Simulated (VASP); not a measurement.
# BP (F-43m) in VASP: further runs

The runs below take BP through single point, with r2SCAN.

Program: VASP 6.6.1. These are calculated values, not measurements. Logs are shortened: lines on timing, memory, paths and dates and some standing lists are left out, and cuts for length are marked.

## Step 1: The cell of the first run

Symmetry: F-43m, No. 216, cubic system. Conventional cell: a = 4.683 Å, b = 4.683 Å, c = 4.683 Å, α = 90.00°, β = 90.00°, γ = 90.00°. B (site symmetry -43m) has 4 P at 2.03 Å within 2.7 Å. Within 2.7 Å of P (site symmetry -43m) lie 4 B at 2.03 Å.

## Step 2: Single point, r2SCAN (12.84 Å³/atom)

Contents of POSCAR:

```
BP
1.0
    0.0000000000      2.3414867216      2.3414867216
    2.3414867216      0.0000000000      2.3414867216
    2.3414867216      2.3414867216      0.0000000000
B P
1 1
Direct
    0.0000000000      0.0000000000      0.0000000000
    0.2500000000      0.2500000000      0.2500000000
```

Contents of INCAR.step1:

```
PREC = Accurate
ENCUT = 520
ISMEAR = 0
SIGMA = 0.02
LREAL = False
LASPH = True
NELM = 80
NBANDS = 11
GGA = PE
ALGO = Normal
EDIFF = 1E-4
LWAVE = True
LCHARG = False
```

Contents of INCAR.step2:

```
PREC = Accurate
ENCUT = 520
EDIFF = 1E-7
ISMEAR = 0
SIGMA = 0.02
LREAL = False
LASPH = True
NELM = 80
ALGO = Normal
ISIF = 2
LWAVE = False
LCHARG = False
METAGGA = R2SCAN
LMIXTAU = True
NBANDS = 11
ISTART = 1
```

Contents of KPOINTS:

```
regular mesh
0
Gamma
  10 10 10
```

Potentials or basis: VASP PAW PBE potentials, release 64 (B, P).

The run is started by

```bash
> cat potpaw_PBE.64/B/POTCAR potpaw_PBE.64/P/POTCAR > POTCAR
> cp INCAR.step1 INCAR
> mpirun -np 1 vasp_std > vasp.out
> cp INCAR.step2 INCAR
> mpirun -np 1 vasp_std > vasp.out
```

OUTCAR:

```text
PREC = Accurate
   ENCUT = 520
   EDIFF = 1E-7
   ISMEAR = 0
   LREAL = False
   LASPH = True
   NELM = 80
   ISIF = 2
   METAGGA = R2SCAN
   ISTART = 1

 ion  position               nearest neighbor table
   1  0.000  0.000  0.000-   2 2.03   2 2.03   2 2.03   2 2.03
   2  0.250  0.250  0.250-   1 2.03   1 2.03   1 2.03   1 2.03

  LATTYP: Found a face centered cubic cell.
 ALAT       =     4.6829734432

  Lattice vectors:

 A1 = (   0.0000000000,   2.3414867216,   2.3414867216)
 A2 = (   2.3414867216,   0.0000000000,   2.3414867216)
 A3 = (   2.3414867216,   2.3414867216,   0.0000000000)

Analysis of symmetry for initial positions (statically):
=====================================================================
 Subroutine PRICEL returns:
 Original cell was already a primitive cell.

 Routine SETGRP: Setting up the symmetry group for a
 face centered cubic supercell.

 Subroutine GETGRP returns: Found 24 space group operations
 (whereof 24 operations were pure point group operations)
 out of a pool of 48 trial point group operations.

The static configuration has the point symmetry T_d .

Analysis of symmetry for dynamics (positions and initial velocities):
=====================================================================
 Subroutine PRICEL returns:
 Original cell was already a primitive cell.

 Routine SETGRP: Setting up the symmetry group for a
 face centered cubic supercell.

 Subroutine GETGRP returns: Found 24 space group operations
 (whereof 24 operations were pure point group operations)
 out of a pool of 48 trial point group operations.

The dynamic configuration has the point symmetry T_d .

 Subroutine INISYM returns: Found 24 space group operations
 (whereof 24 operations are pure point group operations),
 and found     1 'primitive' translations

----------------------------------------------------------------------------------------

                                     Primitive cell

  volume of cell :      25.6747

  direct lattice vectors                    reciprocal lattice vectors
     0.000000000  2.341486722  2.341486722    -0.213539541  0.213539541  0.213539541
     2.341486722  0.000000000  2.341486722     0.213539541 -0.213539541  0.213539541
     2.341486722  2.341486722  0.000000000     0.213539541  0.213539541 -0.213539541

  length of vectors
     3.311362278  3.311362278  3.311362278     0.369861335  0.369861335  0.369861335

  position of ions in fractional coordinates (direct lattice)
     0.000000000  0.000000000  0.000000000
     0.250000000  0.250000000  0.250000000

  ion indices of the primitive-cell ions
   primitive index   ion index
                 1           1
                 2           2

----------------------------------------------------------------------------------------

 KPOINTS: regular mesh

Automatic generation of k-mesh.
 Grid dimensions read from file:
 generate k-points for:   10   10   10

 Generating k-lattice:

  Cartesian coordinates                     Fractional coordinates (reciprocal lattice)
    -0.021353954  0.021353954  0.021353954     0.100000000  0.000000000  0.000000000
     0.021353954 -0.021353954  0.021353954     0.000000000  0.100000000  0.000000000
     0.021353954  0.021353954 -0.021353954     0.000000000  0.000000000  0.100000000

  Length of vectors
     0.036986133  0.036986133  0.036986133

  Shift w.r.t. Gamma in fractional coordinates (k-lattice)
     0.000000000  0.000000000  0.000000000

 Subroutine IBZKPT returns following result:
 ===========================================

 Found     47 irreducible k-points:

 Following reciprocal coordinates:
            Coordinates               Weight
  0.000000  0.000000  0.000000      1.000000
  0.100000  0.000000  0.000000      8.000000
  0.200000  0.000000  0.000000      8.000000
  0.300000  0.000000  0.000000      8.000000
  0.400000  0.000000  0.000000      8.000000
  0.500000  0.000000  0.000000      4.000000
[... 16 lines left out ...]
  0.300000  0.300000  0.000000      6.000000
  0.400000  0.300000  0.000000     24.000000
 [... further k-points ...]
   k-points           NKPTS =     47   k-points in BZ     NKDIM =     47   number of bands    NBANDS=     11
   number of dos      NEDOS =    301   number of ions     NIONS =      2
   total plane-waves  NPLWV =  21952
   dimension x,y,z NGX =    28 NGY =   28 NGZ =   28
   dimension x,y,z NGXF=    56 NGYF=   56 NGZF=   56
   ions per type =               1   1
   NGX,Y,Z   is equivalent  to a cutoff of  14.06, 14.06, 14.06 a.u.
   NGXF,Y,Z  is equivalent  to a cutoff of  28.11, 28.11, 28.11 a.u.
 SYSTEM =  unknown system
   PREC   = accura    normal or accurate (medium, high low for compatibility)
   ISTART =      1    job   : 0-new  1-cont  2-samecut
   ICHARG =      0    charge: 1-file 2-atom 10-const
   ISPIN  =      1    spin polarized calculation?
   LNONCOLLINEAR =      F non collinear calculations
   LSORBIT =      F    spin-orbit coupling
   LASPH  =      T    aspherical Exc in radial PAW
   ENCUT  =  520.0 eV  38.22 Ry    6.18 a.u.   6.16  6.16  6.16*2*pi/ulx,y,z
   NELM   =     80;   NELMIN=  2; NELMDL=  0     # of ELM steps
   EDIFF  = 0.1E-06   stopping-criterion for ELM
   LREAL  =      F    real-space projection
   EDIFFG = 0.1E-05   stopping-criterion for IOM
   NSW    =      0    number of steps for IOM
   IBRION =     -1    ionic relax: 0-MD 1-quasi-New 2-CG
   NFREE  =      0    steps in history (QN), initial steepest desc. (CG)
   ISIF   =      2    stress and relaxation
   ISYM   =      2    0-nonsym 1-usesym 2-fastsym
   POTIM  = 0.5000    time-step for ionic-motion
   TEBEG  =    0.0;   TEEND  =   0.0 temperature during run
   PSTRESS=    0.0 pullay stress
   NELECT =       8.0000    total number of electrons
   NUPDOWN=      -1.0000    fix difference up-down
   EMIN   =  10.00;   EMAX   =-10.00  energy-range for DOS
   EFERMI =   0.00;   METHOD = LEGACY
   ISMEAR =     0;   SIGMA  =   0.02  broadening in eV -4-tet -1-fermi 0-gaus
   EFERMI_NEDOS =   21; number of points for ismear=-14 and -15
   IALGO  =     38    algorithm
   IMIX   =      4    mixing-type and parameters
     AMIX     =   0.40;   BMIX     =  1.00
     AMIX_MAG =   1.60;   BMIX_MAG =  1.00
  volume/ion in A,a.u.               =      12.84        86.63
  Fermi-wavevector in a.u.,A,eV,Ry     =   1.109864  2.097339 16.759633  1.231798
  Thomas-Fermi vector in A             =   2.246409
   LORBIT       =      0    0 simple, 1 ext, 2 COOP (PROOUT), +10 PAW based schemes
   METAGGA = R2SCAN    functional components
   LHFCALC =     F    Hartree Fock is set to
   AEXX    =    0.0000 exact exchange contribution
   IVDW    =     0    specifies the selected vdW correction
   LEPSILON=     F    determine dielectric tensor
   LRPA    =     F    only Hartree local field effects (RPA)
 non-spin polarized calculation
 Gauss-broadening in eV      SIGMA  =   0.02
  energy-cutoff  :      520.00
  volume of cell :       25.67
 maximum number of plane-waves:       701
 NGX is ok and might be reduce to    28
   NGX = 13   NGY = 13   NGZ = 13

 number of electron       8.0000000 magnetization

 Free energy of the ion-electron system (eV)
  ---------------------------------------------------
  ext. energy  EPLUGINS =         0.00000000
  ---------------------------------------------------
  free energy    TOTEN  =       -17.20021179 eV

  energy without entropy =      -17.20021179  energy(sigma->0) =      -17.20021179

 E-fermi :   6.3944     XC(G=0): -11.0788

 val. band max:        6.2989349277   @ k =   0.0000   0.0000   0.0000
 cond. band min:       7.8659301228   @ k =   0.4000   0.4000   0.0000
 fundamental gap:      1.5669951951
 Fermi energy:         6.3944351353

 k-point     1 :       0.0000    0.0000    0.0000
  band No.  band energies     occupation
      1      -9.1126      2.00000
      2       6.2989      2.00000
      3       6.2989      2.00000
      4       6.2989      2.00000
      5       9.8152      0.00000
      6       9.8152      0.00000
      7       9.8152      0.00000
      8      12.8408      0.00000
      9      18.0267      0.00000
     10      18.6953      0.00000
     11      18.6953      0.00000

 k-point     2 :       0.1000    0.0000    0.0000
  band No.  band energies     occupation
      1      -8.9375      2.00000
      2       4.9949      2.00000
      3       6.0140      2.00000
      4       6.0140      2.00000
      5      10.1977      0.00000
      6      10.2127      0.00000
      7      10.2127      0.00000
      8      13.4814      0.00000
      9      18.0752      0.00000
     10      18.0752      0.00000
     11      18.5717      0.00000

 k-point     3 :       0.2000    0.0000    0.0000
  band No.  band energies     occupation
      1      -8.4205      2.00000
      2       2.6724      2.00000
      3       5.4646      2.00000
      4       5.4646      2.00000
      5      10.2612      0.00000
      6      10.9383      0.00000
      7      10.9383      0.00000
      8      14.9830      0.00000
      9      17.5096      0.00000
     10      17.5096      0.00000
     11      19.4185      0.00000

 k-point     4 :       0.3000    0.0000    0.0000
  band No.  band energies     occupation
      1      -7.5960      2.00000
      2       0.3564      2.00000
      3       4.9771      2.00000
      4       4.9771      2.00000
      5      10.0796      0.00000
      6      11.3271      0.00000
      7      11.3271      0.00000
      8      16.3295      0.00000
      9      18.0430      0.00000
     10      18.0430      0.00000
     11      19.5337      0.00000
[... 239 lines left out ...]
 k-point    22 :      -0.2000    0.2000    0.0000
  band No.  band energies     occupation
      1      -7.3131      2.00000
      2       0.9849      2.00000
      3       2.3004      2.00000
      4       5.0663      2.00000
      5      10.8789      0.00000
      6      11.7398      0.00000
      7      12.7108      0.00000
      8      14.6029      0.00000
      9      16.2135      0.00000
     10      20.1179      0.00000
     11      21.8975      0.00000

 k-point    23 :       0.3000    0.3000    0.0000
  band No.  band energies     occupation
      1      -7.0620      2.00000
      2       1.2826      2.00000
      3       3.1832      2.00000
      4       3.1832      2.00000
      5       8.1064      0.00000
      6      10.5613      0.00000
      7      15.1928      0.00000
      8      15.1928      0.00000
      9      19.0337      0.00000
     10      20.9374      0.00000
     11      22.7465      0.00000

 k-point    24 :       0.4000    0.3000    0.0000
  band No.  band energies     occupation
      1      -6.2696      2.00000
      2      -0.0120      2.00000
      3       2.4027      2.00000
      4       2.8927      2.00000
      5       8.4052      0.00000
      6      10.2552      0.00000
      7      15.7533      0.00000
      8      15.8453      0.00000
      9      20.1951      0.00000
     10      21.8002      0.00000
     11      23.0998      0.00000

 [... further k-points ...]

------------------------ aborting loop because EDIFF is reached ----------------------------------------

  FORCE on cell =-STRESS in cart. coord.  units (eV):
  Direction    XX          YY          ZZ          XY          YZ          ZX
  --------------------------------------------------------------------------------------
  -------------------------------------------------------------------------------------
  Total       -2.2261343     -2.2261343     -2.2261343     -0.0000000      0.0000000      0.0000000
  in kB     -138.9174640   -138.9174640   -138.9174640     -0.0000000      0.0000000      0.0000000
  external PRESSURE =    -138.9174640 kB  Pullay stress =       0.0000000 kB

 VOLUME and BASIS-vectors are now :
 -----------------------------------------------------------------------------
  energy-cutoff  :      520.00
  volume of cell :       25.67
      direct lattice vectors                 reciprocal lattice vectors
     0.000000000  2.341486722  2.341486722    -0.213539541  0.213539541  0.213539541
     2.341486722  0.000000000  2.341486722     0.213539541 -0.213539541  0.213539541
     2.341486722  2.341486722  0.000000000     0.213539541  0.213539541 -0.213539541

 POSITION                                       TOTAL-FORCE (eV/Angst)
 -----------------------------------------------------------------------------------
      0.00000      0.00000      0.00000         0.000000      0.000000      0.000000
      1.17074      1.17074      1.17074        -0.000000     -0.000000     -0.000000
 -----------------------------------------------------------------------------------
    total drift:                                0.000000      0.000000      0.000000

  FREE ENERGIE OF THE ION-ELECTRON SYSTEM (eV)
  ---------------------------------------------------
  free  energy   TOTEN  =       -17.2002117903 eV

  energy  without entropy=      -17.2002117903  energy(sigma->0) =      -17.20021179
```

It took 46 s on 1 thread of Intel Xeon 6975P-C (Granite Rapids), shared host; peak memory 0.15 GiB.

Results:

| Quantity | Value |
| --- | --- |
| Free energy | -17.2002 eV |
| Pressure | -13.9 GPa |
| Band gap on the k mesh | 1.57 eV (least direct gap 3.52 eV) |

Caveat: the cell stands under tension; the PAW data sets were made with another functional, which shifts forces and pressure a little.

(Part 1 of 2 ends here.)
